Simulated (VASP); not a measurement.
# TiTe2 in VASP: relaxation of cell and atoms with r2SCAN

Aim: the relaxation of cell and atoms of TiTe2 with r2SCAN.

All numbers are computed with VASP 6.6.1; they aren't measurements. Logs are shortened: lines on timing, memory, paths and dates and some standing lists are left out, and cuts for length are marked.

## Step 1: The cell of the first run

The cell holds a slab with vacuum, 3 atoms: a = 3.784 Å, b = 3.784 Å, c = 31.035 Å, α = 90.00°, β = 90.00°, γ = 120.00°.

## Step 2: Relaxation of cell and atoms, r2SCAN

POSCAR reads:

```
TiTe2
1.0
    3.7841921053      0.0000000000      0.0000000000
   -1.8920960526      3.2772064960      0.0000000000
    0.0000000000      0.0000000000     31.0348229728
Ti Te
1 2
Direct
    0.0000000000      0.0000000000      0.2899968209
    0.3333333333      0.6666666667      0.3454681695
    0.6666666667      0.3333333333      0.2345254724
```

INCAR.step1 reads:

```
PREC     = Accurate       # precision mode
ENCUT    = 600            # plane-wave cutoff, eV
ISMEAR   = -1             # smearing method
SIGMA    = 0.02           # smearing width, eV
LREAL    = False          # projectors in reciprocal space
LASPH    = True           # aspherical terms in the spheres
NELM     = 100            # most SCF steps
LDIPOL   = True         
IDIPOL   = 3            
DIPOL    = 0.5 0.5 0.290
GGA      = PE             # functional
ALGO     = Normal         # electronic algorithm
EDIFF    = 1E-4           # SCF threshold, eV
LWAVE    = True           # write WAVECAR
LCHARG   = False          # write CHGCAR
```

INCAR.step2 reads:

```
PREC     = Accurate       # precision mode
ENCUT    = 600            # plane-wave cutoff, eV
EDIFF    = 1E-6           # SCF threshold, eV
ISMEAR   = -1             # smearing method
SIGMA    = 0.02           # smearing width, eV
LREAL    = False          # projectors in reciprocal space
LASPH    = True           # aspherical terms in the spheres
NELM     = 100            # most SCF steps
ALGO     = Normal         # electronic algorithm
ISIF     = 3              # what is computed and relaxed
LWAVE    = False          # write WAVECAR
LCHARG   = False          # write CHGCAR
LDIPOL   = True         
IDIPOL   = 3            
DIPOL    = 0.5 0.5 0.290
METAGGA  = R2SCAN         # meta-GGA
LMIXTAU  = True         
IBRION   = 2              # ionic algorithm
NSW      = 80             # ionic steps
EDIFFG   = -0.005         # ionic threshold
ISTART   = 1
```

KPOINTS reads:

```
regular mesh
0
Gamma
  12 12 1
```

Potentials or basis: VASP PAW PBE potentials, release 64 (Ti_sv, Te).

Started as:

```
$ cat potpaw_PBE.64/Ti_sv/POTCAR potpaw_PBE.64/Te/POTCAR > POTCAR
$ cp INCAR.step1 INCAR
$ mpirun -np 1 vasp_std > vasp.out
$ cp INCAR.step2 INCAR
$ mpirun -np 1 vasp_std > vasp.out
```

OUTCAR:

```text
PREC = Accurate
   ENCUT = 600
   EDIFF = 1E-6
   ISMEAR = -1
   LREAL = False
   LASPH = True
   NELM = 100
   ISIF = 3
   METAGGA = R2SCAN
   IBRION = 2
   NSW = 80
   EDIFFG = -0.005
   ISTART = 1

 ion  position               nearest neighbor table
   1  0.000  0.000  0.290-   3 2.78   3 2.78   3 2.78   2 2.78   2 2.78   2 2.78
   2  0.333  0.667  0.345-   1 2.78   1 2.78   1 2.78
   3  0.667  0.333  0.235-   1 2.78   1 2.78   1 2.78

  LATTYP: Found a hexagonal cell.
 ALAT       =     3.7841921053
 C/A-ratio  =     8.2011753392

  Lattice vectors:

 A1 = (   3.7841921053,   0.0000000000,   0.0000000000)
 A2 = (  -1.8920960526,   3.2772064960,   0.0000000000)
 A3 = (   0.0000000000,   0.0000000000,  31.0348229728)

Analysis of symmetry for initial positions (statically):
=====================================================================
 Subroutine PRICEL returns:
 Original cell was already a primitive cell.

 Routine SETGRP: Setting up the symmetry group for a
 hexagonal supercell.

 Subroutine GETGRP returns: Found 12 space group operations
 (whereof  6 operations were pure point group operations)
 out of a pool of 24 trial point group operations.

The static configuration has the point symmetry C_3v.
 The point group associated with its full space group is D_3d.

Analysis of symmetry for dynamics (positions and initial velocities):
=====================================================================
 Subroutine PRICEL returns:
 Original cell was already a primitive cell.

 Routine SETGRP: Setting up the symmetry group for a
 hexagonal supercell.

 Subroutine GETGRP returns: Found 12 space group operations
 (whereof  6 operations were pure point group operations)
 out of a pool of 24 trial point group operations.

The dynamic configuration has the point symmetry C_3v.
 The point group associated with its full space group is D_3d.

 Subroutine INISYM returns: Found 12 space group operations
 (whereof  6 operations are pure point group operations),
 and found     1 'primitive' translations

----------------------------------------------------------------------------------------

                                     Primitive cell

  volume of cell :     384.8808

  direct lattice vectors                    reciprocal lattice vectors
     3.784192105  0.000000000  0.000000000     0.264257197  0.152568964  0.000000000
[... 90 lines left out ...]
   POTIM  = 0.5000    time-step for ionic-motion
   TEBEG  =    0.0;   TEEND  =   0.0 temperature during run
   PSTRESS=    0.0 pullay stress
   NELECT =      24.0000    total number of electrons
   NUPDOWN=      -1.0000    fix difference up-down
   EMIN   =  10.00;   EMAX   =-10.00  energy-range for DOS
   EFERMI =   0.00;   METHOD = LEGACY
   ISMEAR =    -1;   SIGMA  =   0.02  broadening in eV -4-tet -1-fermi 0-gaus
   EFERMI_NEDOS =   21; number of points for ismear=-14 and -15
   IALGO  =     38    algorithm
   IMIX   =      4    mixing-type and parameters
     AMIX     =   0.40;   BMIX     =  1.00
     AMIX_MAG =   1.60;   BMIX_MAG =  1.00
  volume/ion in A,a.u.               =     128.29       865.77
  Fermi-wavevector in a.u.,A,eV,Ry     =   0.649187  1.226786  5.734091  0.421444
  Thomas-Fermi vector in A             =   1.718062
   LORBIT       =      0    0 simple, 1 ext, 2 COOP (PROOUT), +10 PAW based schemes
   METAGGA = R2SCAN    functional components
   LHFCALC =     F    Hartree Fock is set to
   AEXX    =    0.0000 exact exchange contribution
   IVDW    =     0    specifies the selected vdW correction
   LEPSILON=     F    determine dielectric tensor
   LRPA    =     F    only Hartree local field effects (RPA)
 conjugate gradient relaxation of ions
 non-spin polarized calculation
  energy-cutoff  :      600.00
  volume of cell :      384.88
 maximum number of plane-waves:     12913
   NGX = 15   NGY = 15   NGZ =123

--------------------------------------- Ionic step        1  -------------------------------------------

 number of electron      24.0000002 magnetization

 Free energy of the ion-electron system (eV)
  ---------------------------------------------------
  ext. energy  EPLUGINS =         0.00000000
  ---------------------------------------------------
  free energy    TOTEN  =       -66.20864341 eV

  energy without entropy =      -66.20737378  energy(sigma->0) =      -66.20800859

------------------------ aborting loop because EDIFF is reached ----------------------------------------

  FORCE on cell =-STRESS in cart. coord.  units (eV):
  Direction    XX          YY          ZZ          XY          YZ          ZX
  --------------------------------------------------------------------------------------
  -------------------------------------------------------------------------------------
  Total       -0.0415831     -0.0415831     -0.3239410     -0.0000000      0.0000000      0.0000000
  in kB       -0.1731015     -0.1731015     -1.3484978     -0.0000000      0.0000000      0.0000000
  external PRESSURE =      -0.5649003 kB  Pullay stress =       0.0000000 kB
[... 178 lines left out ...]
 number of electron      24.0000001 magnetization

 dipolmoment          -0.000000      0.000000     -0.000000 electrons x Angstroem

 Free energy of the ion-electron system (eV)
  ---------------------------------------------------
  ext. energy  EPLUGINS =         0.00000000
  ---------------------------------------------------
  free energy    TOTEN  =       -66.20977404 eV

  energy without entropy =      -66.20825944  energy(sigma->0) =      -66.20901674

 E-fermi :  -2.5124     XC(G=0):  -2.4444

 val. band max:       -2.5387251936   @ k =   0.4167  -0.0000   0.0000
 cond. band min:      -2.4464616808   @ k =   0.0833  -0.0000   0.0000
 fundamental gap:      0.0922635128
 Fermi energy:        -2.5124360363

 k-point     1 :       0.0000    0.0000    0.0000
  band No.  band energies     occupation
      1     -62.6349      2.00000
      2     -37.8393      2.00000
      3     -37.8393      2.00000
      4     -37.7955      2.00000
      5     -15.0941      2.00000
      6     -14.1535      2.00000
[... 340 lines left out ...]
      5     -13.2220      2.00000
      6     -13.2220      2.00000
[... 8 lines left out ...]
     15      -1.2615      0.00000
     16      -0.1628      0.00000

------------------------ aborting loop because EDIFF is reached ----------------------------------------

 vacuum level on the upper side and lower side of the slab       (xc-potential included)        -0.010        -0.010

  FORCE on cell =-STRESS in cart. coord.  units (eV):
  Direction    XX          YY          ZZ          XY          YZ          ZX
  --------------------------------------------------------------------------------------
  -------------------------------------------------------------------------------------
  Total       -0.0076825     -0.0076825     -0.0061412     -0.0000000     -0.0000000      0.0000000
  in kB       -0.0320205     -0.0320205     -0.0255964     -0.0000000     -0.0000000      0.0000000
  external PRESSURE =      -0.0298791 kB  Pullay stress =       0.0000000 kB
[... 18 lines left out ...]
  FREE ENERGIE OF THE ION-ELECTRON SYSTEM (eV)
  ---------------------------------------------------
  free  energy   TOTEN  =       -66.2097740384 eV

  energy  without entropy=      -66.2082594424  energy(sigma->0) =      -66.20901674

 reached required accuracy - stopping structural energy minimisation

 vacuum level on the upper side and lower side of the slab         2.441         2.441
```

Wall time 1.8 h (1 thread of Intel Xeon 8259CL, shared host); peak memory 0.75 GiB.

Results:

```yaml
Free_energy: -66.2098 eV
Relaxed_cell: a = 3.792 Å, b = 3.792 Å, c = 30.868 Å, α = 90.00°, β = 90.00°, γ = 120.00°
Space_group_after_relaxing_to_0.1_Å: P-3m1 (No. 164)
Energy_gained_by_relaxing: 0.4 meV/atom
Ionic_steps: 6
Largest_force_after_relaxing: 0.004 eV/Å
Band_gap_on_the_k_mesh: zero (bands 12 and 13 overlap by 0.43 eV)
```

Forces on the atoms (eV/Å):
```
Ti   0.000  0.000  0.000
Te   0.000  0.000  0.004
Te   0.000  0.000 -0.004
```

Step by step:
```csv
step,energy change (eV),largest force (eV/Å),pressure (GPa),volume (Å³)
1,0.0000,0.0884,-0.06,384.88
2,-0.0006,0.0428,0.07,382.36
3,-0.0008,0.0015,0.03,383.19
4,-0.0011,0.0021,0.01,383.95
5,-0.0011,0.0026,0.00,384.10
6,-0.0011,0.0036,0.00,384.40
```

Final structure:
```cif
data_structure
_symmetry_space_group_name_H-M 'P 1'
_symmetry_Int_Tables_number 1
_cell_length_a 3.7921
_cell_length_b 3.7921
_cell_length_c 30.8677
_cell_angle_alpha 90.000
_cell_angle_beta 90.000
_cell_angle_gamma 120.000
_cell_volume 384.40
loop_
_atom_site_label
_atom_site_type_symbol
_atom_site_fract_x
_atom_site_fract_y
_atom_site_fract_z
_atom_site_occupancy
Ti1 Ti 0.00000 0.00000 0.29000 1
Te1 Te 0.33333 0.66667 0.34534 1
Te2 Te 0.66667 0.33333 0.23466 1
```

Caveat: the relaxation moved the vacuum too, so the length across it says nothing of the material; the PAW data sets were made with another functional, which shifts forces and pressure a little; spin-orbit coupling is left out, which moves the levels of the heavy elements.

The gap in the log of VASP goes by the Fermi energy; the results here count the filled bands.